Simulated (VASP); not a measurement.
# Mn3Al2 (R-3c) in VASP: single point with r2SCAN

Aim: the single point of Mn3Al2 with r2SCAN.

Program: VASP 6.6.1. These are calculated values, not measurements. Logs are shortened: lines on timing, memory, paths and dates and some standing lists are left out, and cuts for length are marked.

## Step 1: The cell of the first run

It takes space group R-3c (No. 167, trigonal). Conventional cell: a = 5.153 Å, b = 5.153 Å, c = 14.067 Å, α = 90.00°, β = 90.00°, γ = 120.00°. Within 2.7 Å of Al (site symmetry 3) lie 6 Mn at 2.01 to 2.14 Å. Within 3.2 Å of Mn (site symmetry 2) lie 4 Al at 2.01 to 2.14 Å and 12 Mn at 2.73 to 3.10 Å.

## Step 2: Single point, r2SCAN

POSCAR reads:

```
Mn3Al2
1.0
    2.5764430000      4.4625210000      0.0000000000
   -2.5764430000      4.4625210000      0.0000000000
    0.0000000000     -2.9750140000      4.6890980000
Al Mn
4 6
Direct
    0.3522900000      0.3522900000      0.0568700000
    0.1477100000      0.1477100000      0.4431300000
    0.6477100000      0.6477100000      0.9431300000
    0.8522900000      0.8522900000      0.5568700000
    0.5562100000      0.9437900000      0.7500000000
    0.2500000000      0.5562100000      0.7500000000
    0.9437900000      0.2500000000      0.7500000000
    0.4437900000      0.0562100000      0.2500000000
    0.7500000000      0.4437900000      0.2500000000
    0.0562100000      0.7500000000      0.2500000000
```

INCAR.step1 reads:

```
SYSTEM = Mn3Al2
PREC = Accurate
ENCUT = 550
ISMEAR = -1
SIGMA = 0.1
LREAL = .False.
LASPH = .True.
NELM = 120
NBANDS = 56
GGA = PE
ALGO = Normal
EDIFF = 1E-5
LWAVE = .True.
LCHARG = .False.
GGA_COMPAT = .False.
```

INCAR.step2 reads:

```
SYSTEM = Mn3Al2
PREC = Accurate
ENCUT = 550
EDIFF = 1E-6
ISMEAR = -1
SIGMA = 0.1
LREAL = .False.
LASPH = .True.
NELM = 120
ALGO = Normal
ISIF = 2
LWAVE = .False.
LCHARG = .False.
METAGGA = R2SCAN
LMIXTAU = .True.
NBANDS = 56
ISTART = 1
GGA_COMPAT = .False.
```

KPOINTS reads:

```
Automatic mesh
0
Gamma
  7 7 7
  0 0 0
```

Potentials or basis: VASP PAW PBE potentials, release 64 (Al, Mn_pv).

Command:

```bash
> cat potpaw_PBE.64/Al/POTCAR potpaw_PBE.64/Mn_pv/POTCAR > POTCAR
> cp INCAR.step1 INCAR
> mpirun -np 1 vasp_std > vasp.out
> cp INCAR.step2 INCAR
> mpirun -np 1 vasp_std > vasp.out
```

OUTCAR:

```text
SYSTEM = Mn3Al2
   PREC = Accurate
   ENCUT = 550
   EDIFF = 1E-6
   ISMEAR = -1
   LREAL = .False.
   LASPH = .True.
   NELM = 120
   ISIF = 2
   METAGGA = R2SCAN
   ISTART = 1

 ion  position               nearest neighbor table
   1  0.352  0.352  0.057-   9 2.01   8 2.01  10 2.01   7 2.14   6 2.14   5 2.14   2 2.88   3 3.02
                             3 3.02   3 3.02
   2  0.148  0.148  0.443-  10 2.01   8 2.01   9 2.01   6 2.14   7 2.14   5 2.14   1 2.88   4 3.02
                             4 3.02   4 3.02
   3  0.648  0.648  0.943-   6 2.01   5 2.01   7 2.01  10 2.14   9 2.14   8 2.14   4 2.88   1 3.02
                             1 3.02   1 3.02
   4  0.852  0.852  0.557-   7 2.01   5 2.01   6 2.01   9 2.14  10 2.14   8 2.14   3 2.88   2 3.02
                             2 3.02   2 3.02
   5  0.556  0.944  0.750-   3 2.01   4 2.01   1 2.14   2 2.14   6 2.73   7 2.73   8 2.84   8 2.84
                             9 2.95  10 2.95  10 2.95   9 2.95   7 3.10   6 3.10   7 3.10   6 3.10
   6  0.250  0.556  0.750-   3 2.01   4 2.01   2 2.14   1 2.14   7 2.73   5 2.73   9 2.84   9 2.84
                             8 2.95  10 2.95  10 2.95   8 2.95   5 3.10   7 3.10   7 3.10   5 3.10
   7  0.944  0.250  0.750-   4 2.01   3 2.01   1 2.14   2 2.14   6 2.73   5 2.73  10 2.84  10 2.84
                             8 2.95   9 2.95   9 2.95   8 2.95   5 3.10   6 3.10   6 3.10   5 3.10
   8  0.444  0.056  0.250-   1 2.01   2 2.01   3 2.14   4 2.14  10 2.73   9 2.73   5 2.84   5 2.84
                             7 2.95   6 2.95   6 2.95   7 2.95   9 3.10  10 3.10   9 3.10  10 3.10
   9  0.750  0.444  0.250-   1 2.01   2 2.01   4 2.14   3 2.14  10 2.73   8 2.73   6 2.84   6 2.84
                             5 2.95   7 2.95   7 2.95   5 2.95   8 3.10  10 3.10  10 3.10   8 3.10
  10  0.056  0.750  0.250-   2 2.01   1 2.01   3 2.14   4 2.14   9 2.73   8 2.73   7 2.84   7 2.84
                             5 2.95   6 2.95   6 2.95   5 2.95   8 3.10   9 3.10   9 3.10   8 3.10

  LATTYP: Found a trigonal (rhomboedric) cell.
 ALAT       =     5.5532311010
 COS(alpha) =     0.5694936332

  Lattice vectors:

 A1 = (   2.5764430000,   1.4875070000,   4.6890980000)
 A2 = (  -2.5764430000,   1.4875070000,   4.6890980000)
 A3 = (   0.0000000000,  -2.9750140000,   4.6890980000)

Analysis of symmetry for initial positions (statically):
=====================================================================
 Subroutine PRICEL returns:
 Original cell was already a primitive cell.

 Routine SETGRP: Setting up the symmetry group for a
 trigonal (rhombohedral) supercell.

 Subroutine GETGRP returns: Found 12 space group operations
 (whereof  6 operations were pure point group operations)
 out of a pool of 12 trial point group operations.

The static configuration has the point symmetry S_6 .
 The point group associated with its full space group is D_3d.

Analysis of symmetry for dynamics (positions and initial velocities):
=====================================================================
 Subroutine PRICEL returns:
 Original cell was already a primitive cell.

 Routine SETGRP: Setting up the symmetry group for a
 trigonal (rhombohedral) supercell.

 Subroutine GETGRP returns: Found 12 space group operations
 (whereof  6 operations were pure point group operations)
 out of a pool of 12 trial point group operations.

The dynamic configuration has the point symmetry S_6 .
 The point group associated with its full space group is D_3d.

 Subroutine INISYM returns: Found 12 space group operations
 (whereof  6 operations are pure point group operations),
 and found     1 'primitive' translations

----------------------------------------------------------------------------------------

                                     Primitive cell

  volume of cell :     107.8252

  direct lattice vectors                    reciprocal lattice vectors
     2.576443000  4.462521000  0.000000000     0.194066005  0.112044291  0.071086877
    -2.576443000  4.462521000  0.000000000    -0.194066005  0.112044291  0.071086877
     0.000000000 -2.975014000  4.689098000     0.000000000  0.000000000  0.213260631

  length of vectors
     5.152878051  5.152878051  5.553228642     0.235093346  0.235093346  0.213260631

  position of ions in fractional coordinates (direct lattice)
     0.352290000  0.352290000  0.056870000
     0.147710000  0.147710000  0.443130000
     0.647710000  0.647710000  0.943130000
     0.852290000  0.852290000  0.556870000
     0.556210000  0.943790000  0.750000000
     0.250000000  0.556210000  0.750000000
     0.943790000  0.250000000  0.750000000
     0.443790000  0.056210000  0.250000000
     0.750000000  0.443790000  0.250000000
     0.056210000  0.750000000  0.250000000

  ion indices of the primitive-cell ions
   primitive index   ion index
                 1           1
                 2           2
                 3           3
                 4           4
                 5           5
                 6           6
                 7           7
                 8           8
                 9           9
                10          10

----------------------------------------------------------------------------------------

 KPOINTS: Automatic mesh

Automatic generation of k-mesh.
 Grid dimensions read from file:
 generate k-points for:    7    7    7

 Generating k-lattice:

  Cartesian coordinates                     Fractional coordinates (reciprocal lattice)
     0.027723715  0.016006327  0.010155268     0.142857143  0.000000000  0.000000000
    -0.027723715  0.016006327  0.010155268     0.000000000  0.142857143  0.000000000
     0.000000000  0.000000000  0.030465804     0.000000000  0.000000000  0.142857143

  Length of vectors
     0.033584764  0.033584764  0.030465804

  Shift w.r.t. Gamma in fractional coordinates (k-lattice)
     0.000000000  0.000000000  0.000000000

 Subroutine IBZKPT returns following result:
 ===========================================

 Found     44 irreducible k-points:

 Following reciprocal coordinates:
            Coordinates               Weight
  0.000000  0.000000  0.000000      1.000000
  0.142857  0.000000  0.000000      6.000000
  0.285714  0.000000 -0.000000      6.000000
  0.428571  0.000000  0.000000      6.000000
  0.142857  0.142857  0.000000      6.000000
  0.285714  0.142857  0.000000     12.000000
[... 16 lines left out ...]
  0.142857  0.142857  0.142857      6.000000
  0.285714  0.142857  0.142857     12.000000
 [... further k-points ...]
   k-points           NKPTS =     44   k-points in BZ     NKDIM =     44   number of bands    NBANDS=     56
   number of dos      NEDOS =    301   number of ions     NIONS =     10
   total plane-waves  NPLWV =  67200
   dimension x,y,z NGX =    40 NGY =   40 NGZ =   42
   dimension x,y,z NGXF=    80 NGYF=   80 NGZF=   84
   ions per type =               4   6
   NGX,Y,Z   is equivalent  to a cutoff of  12.91, 12.91, 12.57 a.u.
   NGXF,Y,Z  is equivalent  to a cutoff of  25.81, 25.81, 25.15 a.u.
 SYSTEM =  Mn3Al2
   PREC   = accura    normal or accurate (medium, high low for compatibility)
   ISTART =      1    job   : 0-new  1-cont  2-samecut
   ICHARG =      0    charge: 1-file 2-atom 10-const
   ISPIN  =      1    spin polarized calculation?
   LNONCOLLINEAR =      F non collinear calculations
   LSORBIT =      F    spin-orbit coupling
   LASPH  =      T    aspherical Exc in radial PAW
   ENCUT  =  550.0 eV  40.42 Ry    6.36 a.u.   9.85  9.85 10.62*2*pi/ulx,y,z
   NELM   =    120;   NELMIN=  2; NELMDL=  0     # of ELM steps
   EDIFF  = 0.1E-05   stopping-criterion for ELM
   LREAL  =      F    real-space projection
   EDIFFG = 0.1E-04   stopping-criterion for IOM
   NSW    =      0    number of steps for IOM
   IBRION =     -1    ionic relax: 0-MD 1-quasi-New 2-CG
   NFREE  =      0    steps in history (QN), initial steepest desc. (CG)
   ISIF   =      2    stress and relaxation
   ISYM   =      2    0-nonsym 1-usesym 2-fastsym
   POTIM  = 0.5000    time-step for ionic-motion
   TEBEG  =    0.0;   TEEND  =   0.0 temperature during run
   PSTRESS=    0.0 pullay stress
   NELECT =      90.0000    total number of electrons
   NUPDOWN=      -1.0000    fix difference up-down
   EMIN   =  10.00;   EMAX   =-10.00  energy-range for DOS
   EFERMI =   0.00;   METHOD = LEGACY
   ISMEAR =    -1;   SIGMA  =   0.10  broadening in eV -4-tet -1-fermi 0-gaus
   EFERMI_NEDOS =   21; number of points for ismear=-14 and -15
   IALGO  =     38    algorithm
   IMIX   =      4    mixing-type and parameters
     AMIX     =   0.40;   BMIX     =  1.00
     AMIX_MAG =   1.60;   BMIX_MAG =  1.00
  volume/ion in A,a.u.               =      10.78        72.76
  Fermi-wavevector in a.u.,A,eV,Ry     =   1.541401  2.912825 32.326313  2.375917
  Thomas-Fermi vector in A             =   2.647352
   LORBIT       =      0    0 simple, 1 ext, 2 COOP (PROOUT), +10 PAW based schemes
   METAGGA = R2SCAN    functional components
   LHFCALC =     F    Hartree Fock is set to
   AEXX    =    0.0000 exact exchange contribution
   IVDW    =     0    specifies the selected vdW correction
   LEPSILON=     F    determine dielectric tensor
   LRPA    =     F    only Hartree local field effects (RPA)
 non-spin polarized calculation
  energy-cutoff  :      550.00
  volume of cell :      107.83
 maximum number of plane-waves:      3173
   NGX = 19   NGY = 19   NGZ = 21

 number of electron      90.0000007 magnetization

 Free energy of the ion-electron system (eV)
  ---------------------------------------------------
  ext. energy  EPLUGINS =         0.00000000
  ---------------------------------------------------
  free energy    TOTEN  =       -91.43666113 eV

  energy without entropy =      -90.90962705  energy(sigma->0) =      -91.17314409

 E-fermi :  10.6674     XC(G=0): -13.9879

 val. band max:       10.6616447043   @ k =  -0.2857   0.1429   0.1429
 cond. band min:      10.6709640753   @ k =   0.2857   0.0000  -0.0000
 fundamental gap:      0.0093193711
 Fermi energy:        10.6673859118

 k-point     1 :       0.0000    0.0000    0.0000
  band No.  band energies     occupation
      1     -38.8214      2.00000
      2     -38.7995      2.00000
      3     -38.7919      2.00000
      4     -38.7919      2.00000
      5     -38.7618      2.00000
      6     -38.7099      2.00000
[... 1405 lines left out ...]
     55      14.1717      0.00000
     56      14.5894      0.00000

 [... further k-points ...]
[... 5 lines left out ...]
  --------------------------------------------------------------------------------------
  -------------------------------------------------------------------------------------
  Total       53.9659684     53.9657464     45.4906564      0.0000000      0.0000000     -0.0000000
  in kB      801.8819541    801.8786554    675.9470378      0.0000000      0.0000000     -0.0000000
  external PRESSURE =     759.9025491 kB  Pullay stress =       0.0000000 kB

 VOLUME and BASIS-vectors are now :
 -----------------------------------------------------------------------------
  energy-cutoff  :      550.00
  volume of cell :      107.83
      direct lattice vectors                 reciprocal lattice vectors
     2.576443000  4.462521000  0.000000000     0.194066005  0.112044291  0.071086877
    -2.576443000  4.462521000  0.000000000    -0.194066005  0.112044291  0.071086877
     0.000000000 -2.975014000  4.689098000     0.000000000  0.000000000  0.213260631

 POSITION                                       TOTAL-FORCE (eV/Angst)
 -----------------------------------------------------------------------------------
      0.00000      2.97501      0.26667         0.000000      0.000000     -1.430137
      0.00000      0.00000      2.07788         0.000000     -0.000000      1.430137
      0.00000      2.97501      4.42243         0.000000     -0.000000      1.430137
      0.00000      5.95003      2.61122         0.000000      0.000000     -1.430137
     -0.99858      4.46252      3.51682        -0.536451     -0.000000      0.000000
     -0.78893      1.36647      3.51682         0.268225     -0.464579      0.000000
      1.78751      3.09605      3.51682         0.268225      0.464579      0.000000
      0.99858      1.48751      1.17227         0.536451      0.000000      0.000000
      0.78893      4.58356      1.17227        -0.268225      0.464579      0.000000
     -1.78751      2.85398      1.17227        -0.268225     -0.464579      0.000000
 -----------------------------------------------------------------------------------
    total drift:                                0.000000      0.000000     -0.000000

  FREE ENERGIE OF THE ION-ELECTRON SYSTEM (eV)
  ---------------------------------------------------
  free  energy   TOTEN  =       -91.4366611291 eV

  energy  without entropy=      -90.9096270463  energy(sigma->0) =      -91.17314409
```

It took 35 min on 1 thread of Intel Xeon 8259CL, shared host; peak memory 0.4 GiB.

Results:

| Property | Result |
| --- | --- |
| Free energy | -91.4367 eV |
| Pressure | 76.0 GPa |
| Largest force | 1.430 eV/Å |
| Band gap on the k mesh | zero (bands 45 and 46 overlap by 0.20 eV) |

Forces on the atoms (eV/Å):
```
Al   0.000  0.000 -1.430
Al   0.000  0.000  1.430
Al   0.000  0.000  1.430
Al   0.000  0.000 -1.430
Mn  -0.536  0.000  0.000
Mn   0.268 -0.465  0.000
Mn   0.268  0.465  0.000
Mn   0.536  0.000  0.000
Mn  -0.268  0.465  0.000
Mn  -0.268 -0.465  0.000
```

Caveat: the cell stands under pressure; the PAW data sets were made with another functional, which shifts forces and pressure a little; the run has no spin polarisation. Spin polarisation is off, so any magnetic state and its effect on volume and gap are missing.
